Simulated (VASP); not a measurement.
# N (Pa-3) in VASP: notebook, part 2 of 2

VASP 6.6.1. Earlier steps stand in the parts before.

**3. Relaxation of cell and atoms, RPBE**

This run uses another cell than the first one, of 22.47 Å³/atom.

Contents of INCAR:

```
SYSTEM = N
PREC = Accurate
ENCUT = 600
EDIFF = 1E-6
ISMEAR = -1
SIGMA = 0.05
LREAL = .False.
LASPH = .True.
NELM = 80
ALGO = Normal
ISIF = 3
LWAVE = .False.
LCHARG = .False.
GGA = RP
IBRION = 2
NSW = 80
EDIFFG = -0.01
```

Contents of KPOINTS:

```
regular mesh
0
Gamma
  3 3 3
  0 0 0
```

Contents of POSCAR:

```
N
1.0
    5.6440000000      0.0000000000      0.0000000000
    0.0000000000      5.6440000000      0.0000000000
    0.0000000000      0.0000000000      5.6440000000
N
8
Direct
    0.0540000000      0.0540000000      0.0540000000
    0.4460000000      0.9460000000      0.5540000000
    0.5540000000      0.4460000000      0.9460000000
    0.9460000000      0.5540000000      0.4460000000
    0.9460000000      0.9460000000      0.9460000000
    0.5540000000      0.0540000000      0.4460000000
    0.4460000000      0.5540000000      0.0540000000
    0.0540000000      0.4460000000      0.5540000000
```

Potentials or basis: VASP PAW PBE potentials, release 64 (N).

Launch:

```sh
$ cat potpaw_PBE.64/N/POTCAR > POTCAR
$ mpirun -np 1 vasp_std > vasp.out
```

OUTCAR:

```text
SYSTEM = N
   PREC = Accurate
   ENCUT = 600
   EDIFF = 1E-6
   ISMEAR = -1
   LREAL = .False.
   LASPH = .True.
   NELM = 80
   ISIF = 3
   GGA = RP
   IBRION = 2
   NSW = 80
   EDIFFG = -0.01

 ion  position               nearest neighbor table
   1  0.054  0.054  0.054-   5 1.06
   2  0.446  0.946  0.554-   6 1.06
   3  0.554  0.446  0.946-   7 1.06
   4  0.946  0.554  0.446-   8 1.06
   5  0.946  0.946  0.946-   1 1.06
   6  0.554  0.054  0.446-   2 1.06
   7  0.446  0.554  0.054-   3 1.06
   8  0.054  0.446  0.554-   4 1.06

  LATTYP: Found a simple cubic cell.
 ALAT       =     5.6440000000

  Lattice vectors:

 A1 = (   5.6440000000,   0.0000000000,   0.0000000000)
 A2 = (   0.0000000000,   5.6440000000,   0.0000000000)
 A3 = (   0.0000000000,   0.0000000000,   5.6440000000)

Analysis of symmetry for initial positions (statically):
=====================================================================
[... 163 lines left out ...]
  ---------------------------------------------------
  free energy    TOTEN  =       -63.88675433 eV

  energy without entropy =      -63.88675433  energy(sigma->0) =      -63.88675433

------------------------ aborting loop because EDIFF is reached ----------------------------------------

  FORCE on cell =-STRESS in cart. coord.  units (eV):
  Direction    XX          YY          ZZ          XY          YZ          ZX
  --------------------------------------------------------------------------------------
  -------------------------------------------------------------------------------------
  Total       16.7118708     16.7118708     16.7118708      0.0000000      0.0000000     -0.0000000
  in kB      148.9274100    148.9274100    148.9274100      0.0000000      0.0000000     -0.0000000
  external PRESSURE =     148.9274100 kB  Pullay stress =       0.0000000 kB
[... 107 lines left out ...]
  FREE ENERGIE OF THE ION-ELECTRON SYSTEM (eV)
  ---------------------------------------------------
  free  energy   TOTEN  =       -25.3826343727 eV

  energy  without entropy=      -25.3825445013  energy(sigma->0) =      -25.38258944

[... ionic steps 4 to 34 ...]

--------------------------------------- Ionic step       35  -------------------------------------------

 number of electron      40.0000009 magnetization

------------------------ aborting loop because EDIFF is reached ----------------------------------------
[... 79 lines left out ...]
--------------------------------------- Ionic step       37  -------------------------------------------

 number of electron      40.0000009 magnetization

 Free energy of the ion-electron system (eV)
  ---------------------------------------------------
  ext. energy  EPLUGINS =         0.00000000
  ---------------------------------------------------
  free energy    TOTEN  =       -65.27233354 eV

  energy without entropy =      -65.27233354  energy(sigma->0) =      -65.27233354

 E-fermi :  -6.0445     XC(G=0):  -5.5636

 val. band max:       -7.2766888380   @ k =   0.3333   0.0000   0.0000
 cond. band min:       0.2197225261   @ k =   0.0000   0.0000   0.0000
 fundamental gap:      7.4964113641
 Fermi energy:        -6.0445204717

 k-point     1 :       0.0000    0.0000    0.0000
  band No.  band energies     occupation
      1     -25.3614      2.00000
      2     -25.3390      2.00000
      3     -25.3390      2.00000
      4     -25.3390      2.00000
      5     -10.8854      2.00000
      6     -10.8854      2.00000
[... 136 lines left out ...]
  FREE ENERGIE OF THE ION-ELECTRON SYSTEM (eV)
  ---------------------------------------------------
  free  energy   TOTEN  =       -65.2723335378 eV

  energy  without entropy=      -65.2723335377  energy(sigma->0) =      -65.27233354

 reached required accuracy - stopping structural energy minimisation
```

OSZICAR:

```text
N       E                     dE             d eps       ncg     rms          rms(c)
DAV:   1     0.290730341894E+03    0.29073E+03   -0.19763E+04   200   0.150E+03
DAV:   2    -0.444480777731E+02   -0.33518E+03   -0.33280E+03   296   0.344E+02
DAV:   3    -0.681553111115E+02   -0.23707E+02   -0.23641E+02   212   0.101E+02
[... 313 lines left out ...]
DAV:   2    -0.652723813634E+02    0.22222E-03   -0.46575E-04   216   0.130E-01    0.381E-02
DAV:   3    -0.652723367486E+02    0.44615E-04   -0.23338E-04   232   0.792E-02    0.803E-03
DAV:   4    -0.652723349605E+02    0.17881E-05   -0.41447E-06   195   0.150E-02    0.385E-03
DAV:   5    -0.652723336923E+02    0.12682E-05   -0.62994E-07   193   0.510E-03    0.102E-03
DAV:   6    -0.652723335378E+02    0.15455E-06   -0.56713E-08   103   0.175E-03
  37 F= -.65272334E+02 E0= -.65272334E+02  d E =-.366382E-04
```

CONTCAR:

```text
N
   1.00000000000000
     6.1187585238785838    0.0000000000000000   -0.0000000000000000
     0.0000000000000000    6.1187585238785838    0.0000000000000000
     0.0000000000000000   -0.0000000000000000    6.1187585238785838
  N
     8
Direct
     0.0527062789131852    0.0527062789131852    0.0527062789131852
     0.4472937210868149    0.9472937210868146    0.5527062789131854
     0.5527062789131854    0.4472937210868149    0.9472937210868146
     0.9472937210868146    0.5527062789131854    0.4472937210868149
     0.9472937210868146    0.9472937210868146    0.9472937210868146
     0.5527062789131854    0.0527062789131852    0.4472937210868149
     0.4472937210868149    0.5527062789131854    0.0527062789131852
     0.0527062789131852    0.4472937210868149    0.5527062789131854

  0.00000000E+00  0.00000000E+00  0.00000000E+00
  0.00000000E+00  0.00000000E+00  0.00000000E+00
  0.00000000E+00  0.00000000E+00  0.00000000E+00
  0.00000000E+00  0.00000000E+00  0.00000000E+00
  0.00000000E+00  0.00000000E+00  0.00000000E+00
  0.00000000E+00  0.00000000E+00  0.00000000E+00
  0.00000000E+00  0.00000000E+00  0.00000000E+00
  0.00000000E+00  0.00000000E+00  0.00000000E+00
```

Run time: 4.6 min. Hardware: 1 thread of Intel Xeon 6975P-C (Granite Rapids), shared host; peak memory 0.31 GiB.

What came out:

- Free energy: -65.2723 eV
- Relaxed volume: 28.64 Å³/atom
- Relaxed cell: a = 6.119 Å, b = 6.119 Å, c = 6.119 Å, α = 90.00°, β = 90.00°, γ = 90.00°
- Space group after relaxing (to 0.1 Å): Pa-3 (No. 205)
- Pressure after relaxing: 0.0 GPa
- Band gap on the k mesh: 7.50 eV (least direct gap 7.50 eV)

Forces on the atoms (eV/Å):
```
N   -0.002 -0.002 -0.002
N    0.002  0.002 -0.002
N   -0.002  0.002  0.002
N    0.002 -0.002  0.002
N    0.002  0.002  0.002
N   -0.002 -0.002  0.002
N    0.002 -0.002 -0.002
N   -0.002  0.002 -0.002
```

Final structure:
```yaml
crystal:
  lattice:
    - [6.11876, 0.00000, 0.00000]
    - [0.00000, 6.11876, 0.00000]
    - [0.00000, 0.00000, 6.11876]
  atoms:
    - { symbol: N, position: [0.05271, 0.05271, 0.05271] }
    - { symbol: N, position: [0.44729, 0.94729, 0.55271] }
    - { symbol: N, position: [0.55271, 0.44729, 0.94729] }
    - { symbol: N, position: [0.94729, 0.55271, 0.44729] }
    - { symbol: N, position: [0.94729, 0.94729, 0.94729] }
    - { symbol: N, position: [0.55271, 0.05271, 0.44729] }
    - { symbol: N, position: [0.44729, 0.55271, 0.05271] }
    - { symbol: N, position: [0.05271, 0.44729, 0.55271] }
```

Levels at points of the mesh, in eV from the valence-band top:
```
           k point  band 16  band 17  band 18  band 19  band 20  band 21  band 22  band 23  band 24  band 25
(0.00, 0.00, 0.00)    -1.27    -0.52    -0.01    -0.01    -0.01     7.50     7.50     7.50     8.08     8.08
```

Caveat: the standard files for N, O and F lose accuracy on very short bonds; the volume moved by over 15 % at a fixed basis, so the end points are rough; this functional lacks dispersion, which holds the molecules together, so the pressure and a relaxed volume are unreliable; the PAW data sets were made with another functional, which shifts forces and pressure a little; an odd mesh through Γ misses points on the zone boundary, where band edges can lie.

**4. Single point, RPBE**

Contents of INCAR:

```
SYSTEM = N
PREC = Accurate
ENCUT = 520
EDIFF = 1E-6
ISMEAR = -1
SIGMA = 0.05
LREAL = .FALSE.
LASPH = .TRUE.
NELM = 80
ALGO = Normal
ISIF = 2
LWAVE = .FALSE.
LCHARG = .TRUE.
GGA = RP
LELF = .TRUE.
LVHAR = .TRUE.
NBANDS = 30
```

Contents of KPOINTS:

```
regular mesh
0
G
  5 5 5
  0 0 0
```

Contents of POSCAR:

```
N
1.0
    6.3069673912      0.0000000000      0.0000000000
    0.0000000000      6.3069673912      0.0000000000
    0.0000000000      0.0000000000      6.3069673912
N
8
Direct
    0.0506201394      0.0506201394      0.0506201394
    0.4493798606      0.9493798606      0.5506201394
    0.5506201394      0.4493798606      0.9493798606
    0.9493798606      0.5506201394      0.4493798606
    0.9493798606      0.9493798606      0.9493798606
    0.5506201394      0.0506201394      0.4493798606
    0.4493798606      0.5506201394      0.0506201394
    0.0506201394      0.4493798606      0.5506201394
```

Launch:

```sh
$ cat potpaw_PBE.64/N/POTCAR > POTCAR
$ mpirun -np 1 vasp_std > vasp.out
```

Run time: 38 s. Hardware: 1 thread of Intel Xeon 6975P-C (Granite Rapids), shared host; peak memory 0.33 GiB.

The run converged. Its results:

```
Free energy            : -65.2777 eV
Pressure               : 1.5 GPa
Largest force          : 1.743 eV/Å
Band gap on the k mesh : 7.68 eV (least direct gap 7.69 eV)
```

Forces on the atoms (eV/Å):
```
N    1.006  1.006  1.006
N   -1.006 -1.006  1.006
N    1.006 -1.006 -1.006
N   -1.006  1.006 -1.006
N   -1.006 -1.006 -1.006
N    1.006  1.006 -1.006
N   -1.006  1.006  1.006
N    1.006 -1.006  1.006
```

Levels at points of the mesh, in eV from the valence-band top:
```
           k point  band 17  band 18  band 19  band 20  band 21  band 22  band 23  band 24
(0.00, 0.00, 0.00)    -0.43    -0.01    -0.01    -0.01     7.68     7.68     7.68     8.21
```

Caveat: the standard files for N, O and F lose accuracy on very short bonds; this functional lacks dispersion, which holds the molecules together, so the pressure and a relaxed volume are unreliable; the PAW data sets were made with another functional, which shifts forces and pressure a little; an odd mesh through Γ misses points on the zone boundary, where band edges can lie.

**5. Summary**

```tsv
task	cell	k mesh	cutoff (eV)	gap on the mesh (eV)	pressure (GPa)	largest force (eV/Å)
single point	a = 6.307 Å, 8 atoms, atomic positions A	3 × 3 × 3	520	7.69	1.5	1.74
relaxation of cell and atoms	relaxed from a = 5.644 Å, 8 atoms, atomic positions B	3 × 3 × 3	600	7.50	0.0	-
single point	a = 6.307 Å, 8 atoms, atomic positions A	5 × 5 × 5	520	7.68	1.5	1.74
```

Alike in all rows: level RPBE; potentials or basis VASP PAW PBE potentials, release 64 (N); no spin polarisation; smearing fermi-dirac 0.05 eV.

Caveats: the standard files for N, O and F lose accuracy on very short bonds; this functional lacks dispersion, which holds the molecules together, so the pressure and a relaxed volume are unreliable; the PAW data sets were made with another functional, which shifts forces and pressure a little; an odd mesh through Γ misses points on the zone boundary, where band edges can lie; the volume moved by over 15 % at a fixed basis, so the end points are rough (at least some runs).

Total energies depend on the potentials used, so only differences within one code and one set of settings carry meaning.
